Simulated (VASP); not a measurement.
# Si (Fd-3m) in VASP: a series of runs

Runs on Si. Level: PBE. Tasks: single point.

Program: VASP 6.6.1. These are calculated values, not measurements. Logs are shortened: lines on timing, memory, paths and dates and some standing lists are left out, and cuts for length are marked.

### Step 1. The cell of the first run

The structure is cubic, space group Fd-3m (No. 227). The conventional cell has a = 5.470 Å, b = 5.470 Å, c = 5.470 Å, α = 90.00°, β = 90.00°, γ = 90.00°. Si (site symmetry -43m) has 4 Si at 2.37 Å within 3.1 Å.

### Step 2. Single point, PBE

Input file INCAR:

```
SYSTEM = Si
ALGO     = Normal         ! electronic algorithm
EDIFF    = 1E-6           ! SCF threshold, eV
ENCUT    = 500            ! plane-wave cutoff, eV
GGA      = PE             ! functional
GGA_COMPAT= .False.      
ISIF     = 2              ! what is computed and relaxed
ISMEAR   = 0              ! smearing method
LASPH    = .True.         ! aspherical terms in the spheres
LCHARG   = .False.        ! write CHGCAR
LREAL    = .False.        ! projectors in reciprocal space
LWAVE    = .False.        ! write WAVECAR
NBANDS   = 11             ! bands
NELM     = 120            ! most SCF steps
PREC     = Accurate       ! precision mode
SIGMA    = 0.01           ! smearing width, eV
```

Input file KPOINTS:

```
k-points
0
Gamma
  12 12 12
  0 0 0
```

Input file POSCAR:

```
Si
1.0
    0.0000000000      2.7350874632      2.7350874632
    2.7350874632      0.0000000000      2.7350874632
    2.7350874632      2.7350874632      0.0000000000
Si
2
Direct
    0.7500000000      0.7500000000      0.7500000000
    0.5000000000      0.5000000000      0.5000000000
```

Potentials or basis: VASP PAW PBE potentials, release 64 (Si).

Launch:

```bash
> cat potpaw_PBE.64/Si/POTCAR > POTCAR
> mpirun -np 1 vasp_std > vasp.out
```

OUTCAR:

```text
SYSTEM = Si
   EDIFF = 1E-6
   ENCUT = 500
   GGA = PE
   ISIF = 2
   ISMEAR = 0
   LASPH = .True.
   LREAL = .False.
   NELM = 120
   PREC = Accurate

 ion  position               nearest neighbor table
   1  0.750  0.750  0.750-   2 2.37   2 2.37   2 2.37   2 2.37
   2  0.500  0.500  0.500-   1 2.37   1 2.37   1 2.37   1 2.37

  LATTYP: Found a face centered cubic cell.
 ALAT       =     5.4701749264

  Lattice vectors:

 A1 = (   0.0000000000,   2.7350874632,   2.7350874632)
 A2 = (   2.7350874632,   0.0000000000,   2.7350874632)
 A3 = (   2.7350874632,   2.7350874632,   0.0000000000)

Analysis of symmetry for initial positions (statically):
=====================================================================
 Subroutine PRICEL returns:
 Original cell was already a primitive cell.

 Routine SETGRP: Setting up the symmetry group for a
 face centered cubic supercell.

 Subroutine GETGRP returns: Found 48 space group operations
 (whereof 24 operations were pure point group operations)
 out of a pool of 48 trial point group operations.

The static configuration has the point symmetry T_d .
 The point group associated with its full space group is O_h .

Analysis of symmetry for dynamics (positions and initial velocities):
=====================================================================
 Subroutine PRICEL returns:
 Original cell was already a primitive cell.

 Routine SETGRP: Setting up the symmetry group for a
 face centered cubic supercell.

 Subroutine GETGRP returns: Found 48 space group operations
 (whereof 24 operations were pure point group operations)
 out of a pool of 48 trial point group operations.

The dynamic configuration has the point symmetry T_d .
 The point group associated with its full space group is O_h .

 Subroutine INISYM returns: Found 48 space group operations
 (whereof 24 operations are pure point group operations),
 and found     1 'primitive' translations

----------------------------------------------------------------------------------------

                                     Primitive cell

  volume of cell :      40.9208

  direct lattice vectors                    reciprocal lattice vectors
     0.000000000  2.735087463  2.735087463    -0.182809510  0.182809510  0.182809510
     2.735087463  0.000000000  2.735087463     0.182809510 -0.182809510  0.182809510
     2.735087463  2.735087463  0.000000000     0.182809510  0.182809510 -0.182809510

  length of vectors
     3.867997785  3.867997785  3.867997785     0.316635360  0.316635360  0.316635360

[... 88 lines left out ...]
   POTIM  = 0.5000    time-step for ionic-motion
   TEBEG  =    0.0;   TEEND  =   0.0 temperature during run
   PSTRESS=    0.0 pullay stress
   NELECT =       8.0000    total number of electrons
   NUPDOWN=      -1.0000    fix difference up-down
   EMIN   =  10.00;   EMAX   =-10.00  energy-range for DOS
   EFERMI =   0.00;   METHOD = LEGACY
   ISMEAR =     0;   SIGMA  =   0.01  broadening in eV -4-tet -1-fermi 0-gaus
   EFERMI_NEDOS =   21; number of points for ismear=-14 and -15
   IALGO  =     38    algorithm
   IMIX   =      4    mixing-type and parameters
     AMIX     =   0.40;   BMIX     =  1.00
     AMIX_MAG =   1.60;   BMIX_MAG =  1.00
  volume/ion in A,a.u.               =      20.46       138.07
  Fermi-wavevector in a.u.,A,eV,Ry     =   0.950146  1.795515 12.283029  0.902777
  Thomas-Fermi vector in A             =   2.078495
   LORBIT       =      0    0 simple, 1 ext, 2 COOP (PROOUT), +10 PAW based schemes
   GGA     = PE    functional components
   LHFCALC =     F    Hartree Fock is set to
   AEXX    =    0.0000 exact exchange contribution
   IVDW    =     0    specifies the selected vdW correction
   LEPSILON=     F    determine dielectric tensor
   LRPA    =     F    only Hartree local field effects (RPA)
 non-spin polarized calculation
 Gauss-broadening in eV      SIGMA  =   0.01
  energy-cutoff  :      500.00
  volume of cell :       40.92
 maximum number of plane-waves:      1056
   NGX = 15   NGY = 15   NGZ = 15

 number of electron       8.0000000 magnetization

 Free energy of the ion-electron system (eV)
  ---------------------------------------------------
  ext. energy  EPLUGINS =         0.00000000
  ---------------------------------------------------
  free energy    TOTEN  =       -10.84975776 eV

  energy without entropy =      -10.84975776  energy(sigma->0) =      -10.84975776

 E-fermi :   5.6867     XC(G=0):  -9.3245

 val. band max:        5.6077881688   @ k =   0.0000   0.0000   0.0000
 cond. band min:       6.2194644166   @ k =   0.4167   0.4167   0.0000
 fundamental gap:      0.6116762478
 Fermi energy:         5.6867200180

 k-point     1 :       0.0000    0.0000    0.0000
  band No.  band energies     occupation
      1      -6.2014      2.00000
      2       5.6078      2.00000
      3       5.6078      2.00000
      4       5.6078      2.00000
      5       8.1646      0.00000
      6       8.1646      0.00000
      7       8.1646      0.00000
      8       8.7325      0.00000
      9      13.3168      0.00000
     10      13.3168      0.00000
     11      13.4819      0.00000
[... 309 lines left out ...]
 k-point    24 :      -0.4167    0.1667    0.0000
  band No.  band energies     occupation
      1      -3.6547      2.00000
      2      -1.0678      2.00000
      3       2.6702      2.00000
      4       4.0478      2.00000
      5       7.7826      0.00000
      6       9.6273      0.00000
      7       9.9901      0.00000
      8      13.5016      0.00000
      9      14.0668      0.00000
     10      14.3406      0.00000
     11      16.6732      0.00000

 [... further k-points ...]

------------------------ aborting loop because EDIFF is reached ----------------------------------------

  FORCE on cell =-STRESS in cart. coord.  units (eV):
  Direction    XX          YY          ZZ          XY          YZ          ZX
  --------------------------------------------------------------------------------------
  -------------------------------------------------------------------------------------
  Total       -0.0187951     -0.0187951     -0.0187951      0.0000000      0.0000000      0.0000000
  in kB       -0.7358870     -0.7358870     -0.7358870      0.0000000      0.0000000      0.0000000
  external PRESSURE =      -0.7358870 kB  Pullay stress =       0.0000000 kB

 VOLUME and BASIS-vectors are now :
 -----------------------------------------------------------------------------
  energy-cutoff  :      500.00
  volume of cell :       40.92
      direct lattice vectors                 reciprocal lattice vectors
     0.000000000  2.735087463  2.735087463    -0.182809510  0.182809510  0.182809510
     2.735087463  0.000000000  2.735087463     0.182809510 -0.182809510  0.182809510
     2.735087463  2.735087463  0.000000000     0.182809510  0.182809510 -0.182809510

 POSITION                                       TOTAL-FORCE (eV/Angst)
 -----------------------------------------------------------------------------------
      4.10263      4.10263      4.10263        -0.000000      0.000000      0.000000
      2.73509      2.73509      2.73509         0.000000     -0.000000     -0.000000
 -----------------------------------------------------------------------------------
    total drift:                                0.000000      0.000000     -0.000000

  FREE ENERGIE OF THE ION-ELECTRON SYSTEM (eV)
  ---------------------------------------------------
  free  energy   TOTEN  =       -10.8497577619 eV

  energy  without entropy=      -10.8497577619  energy(sigma->0) =      -10.84975776
```

Run time: 17 s. Hardware: 1 thread of Intel Xeon 8481C, shared host; peak memory 0.16 GiB.

What came out:

| Quantity | Value |
| --- | --- |
| Free energy | -10.8498 eV |
| Pressure | -0.1 GPa |
| Band gap on the k mesh | 0.61 eV (least direct gap 2.56 eV) |

### Step 3. Single point, PBE

Input file INCAR:

```
  ALGO = Normal
  EDIFF = 1E-6
  ENCUT = 500
  GGA = PE
  GGA_COMPAT = False
  ISIF = 2
  ISMEAR = 0
  LASPH = True
  LCHARG = False
  LREAL = False
  LWAVE = False
  NBANDS = 11
  NELM = 120
  PREC = Accurate
  SIGMA = 0.02
```

Input file KPOINTS:

```
k-points
0
Gamma
  10 10 10
```

POSCAR is that of step 2.

Potentials or basis: VASP PAW PBE potentials, release 64 (Si).

Launch:

```bash
> cat potpaw_PBE.64/Si/POTCAR > POTCAR
> mpirun -np 1 vasp_std > vasp.out
```

It took 17 s on 1 thread of Intel Xeon 8481C, shared host; peak memory 0.15 GiB.

Results (log left out):

```yaml
Free_energy: -10.8492 eV
Pressure: -0.1 GPa
Band_gap_on_the_k_mesh: 0.62 eV (least direct gap 2.56 eV)
```

Levels at points of the mesh, in eV from the valence-band top:
```
           k point  band 1  band 2  band 3  band 4  band 5  band 6  band 7  band 8  band 9
(0.00, 0.00, 0.00)  -11.81    0.00    0.00    0.00    2.56    2.56    2.56    3.12    7.71
(0.50, 0.00, 0.00)   -9.53   -6.86   -1.18   -1.18    1.46    3.35    3.35    7.70   10.49
(0.50, 0.50, 0.00)   -7.74   -7.74   -2.79   -2.79    0.75    0.75    9.93    9.93   10.90
```
